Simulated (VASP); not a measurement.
# Zn4HO4 (a cell with a defect) in VASP: notebook, part 2 of 2

VASP 6.6.1. Earlier steps stand in the parts before.

### Step 4. Single point, PBE

Contents of INCAR:

```
  PREC = Accurate
  ENCUT = 520
  EDIFF = 1E-6
  ISMEAR = 0
  SIGMA = 0.05
  LREAL = False
  LASPH = True
  NELM = 100
  ALGO = Normal
  ISIF = 2
  LWAVE = False
  LCHARG = False
  GGA = PE
  NBANDS = 46
```

Contents of KPOINTS:

```
Automatic mesh
0
Gamma
  4 4 8
```

Contents of POSCAR:

```
Zn4HO4
1.0
    5.6098780345      0.0000000000      0.0000000000
    0.0000000000      5.6098780345      0.0000000000
    0.0000000000      0.0000000000      3.2790255992
Zn O H
4 4 1
Direct
    0.1816262562      0.1816262562      0.5000000000
    0.8183737438      0.8183737438      0.5000000000
    0.6816262562      0.3183737438      0.0000000000
    0.3183737438      0.6816262562      0.0000000000
    0.8184651117      0.1815348883      0.5000000000
    0.1815348883      0.8184651117      0.5000000000
    0.6815348883      0.6815348883      0.0000000000
    0.3184651117      0.3184651117      0.0000000000
    0.9999176225      0.5683737438      0.1250000000
```

Command:

```sh
> cat potpaw_PBE.64/Zn/POTCAR potpaw_PBE.64/O/POTCAR potpaw_PBE.64/H/POTCAR > POTCAR
> mpirun -np 1 vasp_std > vasp.out
```

It took 2.5 min on 1 thread of Intel Xeon 6975P-C (Granite Rapids), shared host; peak memory 0.36 GiB.

Results (log left out):

```yaml
Free_energy: -36.3957 eV
Pressure: 3.4 GPa
Largest_force: 0.797 eV/Å
Band_gap_on_the_k_mesh: zero (an odd number of electrons rules out a gap without spin polarisation)
```

Forces in eV/Å, atoms in the order of the input:
```
Zn  -0.116  0.095 -0.007
Zn   0.175  0.182  0.074
Zn   0.217 -0.144  0.006
Zn  -0.459 -0.298 -0.032
O   -0.117 -0.330  0.071
O    0.421  0.605  0.304
O   -0.687  0.259 -0.199
O    0.481 -0.267 -0.068
H    0.086 -0.103 -0.150
```

Stress tensor (GPa, compression positive):
```
 1.98 -0.50  0.33
-0.50  3.83  0.43
 0.33  0.43  4.51
```

Levels at points of the mesh, in eV from the Fermi level:
| k point | band 33 | band 34 | band 35 | band 36 | band 37 | band 38 | band 39 | band 40 | band 41 | band 42 |
| --- | --- | --- | --- | --- | --- | --- | --- | --- | --- | --- |
| (0.00, 0.00, 0.00) | -1.78 | -1.46 | -1.37 | -1.32 | -1.17 | 2.36 | 3.86 | 4.05 | 5.71 | 6.84 |
| (0.50, 0.00, 0.00) | -1.78 | -1.67 | -1.57 | -1.57 | -0.16 | 1.89 | 3.39 | 4.69 | 5.38 | 6.74 |
| (0.00, 0.50, 0.00) | -1.96 | -1.69 | -1.62 | -1.48 | 0.04 | 1.90 | 3.41 | 4.72 | 5.84 | 6.83 |
| (0.50, 0.50, 0.00) | -2.01 | -1.98 | -1.93 | -1.92 | -0.17 | 2.90 | 2.97 | 3.40 | 5.91 | 7.09 |
| (0.00, 0.00, 0.50) | -2.90 | -2.83 | -2.51 | -2.42 | 0.68 | 4.38 | 5.34 | 6.58 | 6.65 | 6.73 |
| (0.50, 0.00, 0.50) | -2.83 | -2.73 | -2.24 | -2.13 | -0.04 | 4.45 | 4.55 | 5.54 | 6.25 | 6.48 |
| (0.00, 0.50, 0.50) | -2.91 | -2.61 | -2.23 | -2.14 | 0.53 | 4.60 | 5.01 | 5.51 | 6.26 | 6.42 |
| (0.50, 0.50, 0.50) | -2.52 | -2.47 | -2.46 | -2.35 | -0.38 | 4.09 | 4.56 | 4.64 | 5.79 | 6.40 |

Caveat: an odd number of electrons without spin polarisation forces a metal; a magnetic or distorted state may lie lower.

### Step 5. Single point, PBE

Contents of INCAR:

```
ALGO = Normal ; EDIFF = 1E-6
ENCUT = 520 ; GGA = PE
ISIF = 2 ; ISMEAR = 0
LASPH = T ; LCHARG = F
LREAL = F ; LWAVE = F
NBANDS = 46 ; NELM = 100
PREC = Accurate ; SIGMA = 0.05
```

Contents of KPOINTS:

```
k-points
0
Gamma
  4 4 8
```

POSCAR, as its differences from that of step 4:

```diff
@@ -16,2 +16,2 @@
     0.3184651117      0.3184651117      0.0000000000
-    0.9999176225      0.5683737438      0.1250000000
+    0.9999176225      0.4433737438      0.2500000000
```

Potentials or basis: VASP PAW PBE potentials, release 64 (Zn, O, H).

Command:

```sh
> cat potpaw_PBE.64/Zn/POTCAR potpaw_PBE.64/O/POTCAR potpaw_PBE.64/H/POTCAR > POTCAR
> mpirun -np 1 vasp_std > vasp.out
```

OUTCAR:

```text
EDIFF = 1E-6
   ENCUT = 520
   GGA = PE
   ISIF = 2
   ISMEAR = 0
   LASPH = T
   LREAL = F
   NELM = 100
   PREC = Accurate

 ion  position               nearest neighbor table
   1  0.182  0.182  0.500-   8 1.97   8 1.97   9 1.97   6 2.04   5 2.04   2 2.88
   2  0.818  0.818  0.500-   7 1.97   7 1.97   5 2.04   6 2.04   1 2.88
   3  0.682  0.318  0.000-   5 1.97   5 1.97   8 2.04   7 2.04   4 2.88
   4  0.318  0.682  0.000-   6 1.97   6 1.97   8 2.04   7 2.04   3 2.88
   5  0.818  0.182  0.500-   3 1.97   3 1.97   1 2.04   2 2.04
   6  0.182  0.818  0.500-   4 1.97   4 1.97   1 2.04   2 2.04
   7  0.682  0.682  0.000-   2 1.97   2 1.97   4 2.04   3 2.04
   8  0.318  0.318  0.000-   1 1.97   1 1.97   4 2.04   3 2.04
   9  1.000  0.443  0.250-   1 1.97

  LATTYP: Found a simple tetragonal cell.
 ALAT       =     5.6098780345
 C/A-ratio  =     0.5845092494

  Lattice vectors:

 A1 = (   5.6098780345,   0.0000000000,   0.0000000000)
 A2 = (   0.0000000000,   5.6098780345,   0.0000000000)
 A3 = (   0.0000000000,   0.0000000000,   3.2790255992)

Analysis of symmetry for initial positions (statically):
=====================================================================
 Subroutine PRICEL returns:
 Original cell was already a primitive cell.

 Routine SETGRP: Setting up the symmetry group for a
 simple tetragonal supercell.

 Subroutine GETGRP returns: Found  1 space group operations
 (whereof  1 operations were pure point group operations)
 out of a pool of 16 trial point group operations.

The static configuration has the point symmetry C_1 .

Analysis of symmetry for dynamics (positions and initial velocities):
=====================================================================
 Subroutine PRICEL returns:
 Original cell was already a primitive cell.
[... 145 lines left out ...]
  Thomas-Fermi vector in A             =   2.575352
   LORBIT       =      0    0 simple, 1 ext, 2 COOP (PROOUT), +10 PAW based schemes
   GGA     = PE    functional components
   LHFCALC =     F    Hartree Fock is set to
   AEXX    =    0.0000 exact exchange contribution
   IVDW    =     0    specifies the selected vdW correction
   LEPSILON=     F    determine dielectric tensor
   LRPA    =     F    only Hartree local field effects (RPA)
 non-spin polarized calculation
 Gauss-broadening in eV      SIGMA  =   0.05
  energy-cutoff  :      520.00
  volume of cell :      103.19
 maximum number of plane-waves:      2804
 NGX is ok and might be reduce to    42

 number of electron      72.9999975 magnetization

 Free energy of the ion-electron system (eV)
  ---------------------------------------------------
  ext. energy  EPLUGINS =         0.00000000
  ---------------------------------------------------
  free energy    TOTEN  =       -36.35905732 eV

  energy without entropy =      -36.35470525  energy(sigma->0) =      -36.35688128

 E-fermi :   1.9297     XC(G=0): -10.6599

 val. band max:        1.9275916143   @ k =   0.2500  -0.2500   0.2500
 cond. band min:       1.9301842329   @ k =  -0.2500   0.5000   0.1250
 fundamental gap:      0.0025926185
 Fermi energy:         1.9297314362

 k-point     1 :       0.0000    0.0000    0.0000
  band No.  band energies     occupation
      1     -17.1397      2.00000
      2     -16.5182      2.00000
      3     -16.4065      2.00000
      4     -16.2678      2.00000
      5      -5.3387      2.00000
      6      -5.2344      2.00000
[... 1165 lines left out ...]
     45      10.7622      0.00000
     46      11.0536      0.00000

 [... further k-points ...]

------------------------ aborting loop because EDIFF is reached ----------------------------------------

  FORCE on cell =-STRESS in cart. coord.  units (eV):
  Direction    XX          YY          ZZ          XY          YZ          ZX
  --------------------------------------------------------------------------------------
  -------------------------------------------------------------------------------------
  Total        2.2046906      1.9578002      2.7014940     -0.0026969     -0.2874180     -0.2373063
  in kB       34.2299755     30.3967611     41.9433335     -0.0418716     -4.4624452     -3.6844121
  external PRESSURE =      35.5233567 kB  Pullay stress =       0.0000000 kB

 VOLUME and BASIS-vectors are now :
 -----------------------------------------------------------------------------
  energy-cutoff  :      520.00
  volume of cell :      103.19
      direct lattice vectors                 reciprocal lattice vectors
     5.609878035  0.000000000  0.000000000     0.178256995  0.000000000  0.000000000
     0.000000000  5.609878035  0.000000000     0.000000000  0.178256995  0.000000000
     0.000000000  0.000000000  3.279025599     0.000000000  0.000000000  0.304968647

 POSITION                                       TOTAL-FORCE (eV/Angst)
 -----------------------------------------------------------------------------------
      1.01890      1.01890      1.63951        -0.013254     -0.021176      0.065906
      4.59098      4.59098      1.63951         0.125927     -0.302150     -0.009175
      3.82384      1.78604      0.00000         0.106662      0.287007     -0.058647
      1.78604      3.82384      0.00000        -0.153711      0.011704      0.006473
      4.59149      1.01839      1.63951        -0.477393     -0.566698      0.350941
      1.01839      4.59149      1.63951         0.144580      0.487170      0.108125
      3.82333      3.82333      0.00000        -0.402273      0.234829     -0.129122
      1.78655      1.78655      0.00000         0.683266     -0.261807     -0.299072
      5.60942      2.48727      0.81976        -0.013803      0.131121     -0.035430
 -----------------------------------------------------------------------------------
    total drift:                               -0.000044      0.000062      0.000021

  FREE ENERGIE OF THE ION-ELECTRON SYSTEM (eV)
  ---------------------------------------------------
  free  energy   TOTEN  =       -36.3590573229 eV

  energy  without entropy=      -36.3547052470  energy(sigma->0) =      -36.35688128
```

OSZICAR:

```text
N       E                     dE             d eps       ncg     rms          rms(c)
DAV:   1     0.755770844570E+03    0.75577E+03   -0.35014E+04  6284   0.223E+03
DAV:   2     0.794920990804E+02   -0.67628E+03   -0.64296E+03  6302   0.526E+02
DAV:   3    -0.365284638709E+02   -0.11602E+03   -0.11342E+03  6794   0.198E+02
DAV:   4    -0.427457446398E+02   -0.62173E+01   -0.61659E+01  7264   0.484E+01
DAV:   5    -0.428076811545E+02   -0.61937E-01   -0.61910E-01  6744   0.509E+00    0.201E+01
DAV:   6    -0.360599863309E+02    0.67477E+01   -0.21027E+01 10154   0.767E+01    0.125E+01
DAV:   7    -0.364395303961E+02   -0.37954E+00   -0.66810E+00  6824   0.224E+01    0.755E+00
DAV:   8    -0.364720697304E+02   -0.32539E-01   -0.16350E+00  8820   0.137E+01    0.272E+00
DAV:   9    -0.363524555293E+02    0.11961E+00   -0.34527E-01  9214   0.104E+01    0.525E-01
DAV:  10    -0.363585299621E+02   -0.60744E-02   -0.10736E-01  6506   0.190E+00    0.173E-01
DAV:  11    -0.363588333632E+02   -0.30340E-03   -0.32924E-03  7268   0.714E-01    0.676E-02
DAV:  12    -0.363589703063E+02   -0.13694E-03   -0.38064E-04  7054   0.398E-01    0.471E-02
DAV:  13    -0.363590538736E+02   -0.83567E-04   -0.22390E-04  7844   0.252E-01    0.185E-02
DAV:  14    -0.363590575408E+02   -0.36672E-05   -0.56931E-05  7206   0.894E-02    0.139E-02
DAV:  15    -0.363590570786E+02    0.46224E-06   -0.13417E-05  7748   0.376E-02    0.444E-03
DAV:  16    -0.363590573229E+02   -0.24438E-06   -0.24497E-06  5356   0.204E-02
   1 F= -.36359057E+02 E0= -.36356881E+02  d E =-.435208E-02
```

stdout:

```text
POSCAR found type information on POSCAR ZnO H
 POSCAR found :  3 types and       9 ions
 scaLAPACK will be used
 LDA part: xc-table for (Slater+PW92), standard interpolation
 POSCAR, INCAR and KPOINTS ok, starting setup
 FFT: planning ... GRIDC
 FFT: planning ... GRID_SOFT
 FFT: planning ... GRID
 WAVECAR not read
 entering main loop
```

Run time: 2.9 min. Hardware: 1 thread of Intel Xeon 6975P-C (Granite Rapids), shared host; peak memory 0.36 GiB.

Results:

| Quantity | Value |
| --- | --- |
| Free energy | -36.3591 eV |
| Pressure | 3.6 GPa |
| Largest force | 0.820 eV/Å |
| Band gap on the k mesh | zero (an odd number of electrons rules out a gap without spin polarisation) |

Forces on the atoms (eV/Å):
```
Zn  -0.013 -0.021  0.066
Zn   0.126 -0.302 -0.009
Zn   0.107  0.287 -0.059
Zn  -0.154  0.012  0.006
O   -0.477 -0.567  0.351
O    0.145  0.487  0.108
O   -0.402  0.235 -0.129
O    0.683 -0.262 -0.299
H   -0.014  0.131 -0.035
```

Stress tensor (GPa, compression positive):
```
 3.42  0.00 -0.37
 0.00  3.04 -0.45
-0.37 -0.45  4.19
```

Caveat: an odd number of electrons without spin polarisation forces a metal; a magnetic or distorted state may lie lower.

### Step 6. Overview

```csv
cell,gap on the mesh (eV),pressure (GPa),largest force (eV/Å)
"as given, atomic positions A",none,7.7,2.59
"as given, atomic positions B",none,3.8,0.86
"as given, atomic positions C",none,3.4,0.80
"as given, atomic positions D",none,3.6,0.82
```

Alike in all rows: task single point; level PBE; potentials or basis VASP PAW PBE potentials, release 64 (Zn, O, H); no spin polarisation; k mesh 4 × 4 × 8; cutoff (eV) 520; smearing gaussian 0.05 eV.

Caveats: an odd number of electrons without spin polarisation forces a metal; a magnetic or distorted state may lie lower.

Total energies depend on the potentials used, so only differences within one code and one set of settings carry meaning.

The gap in the log of VASP goes by the Fermi energy; the results here count the filled bands.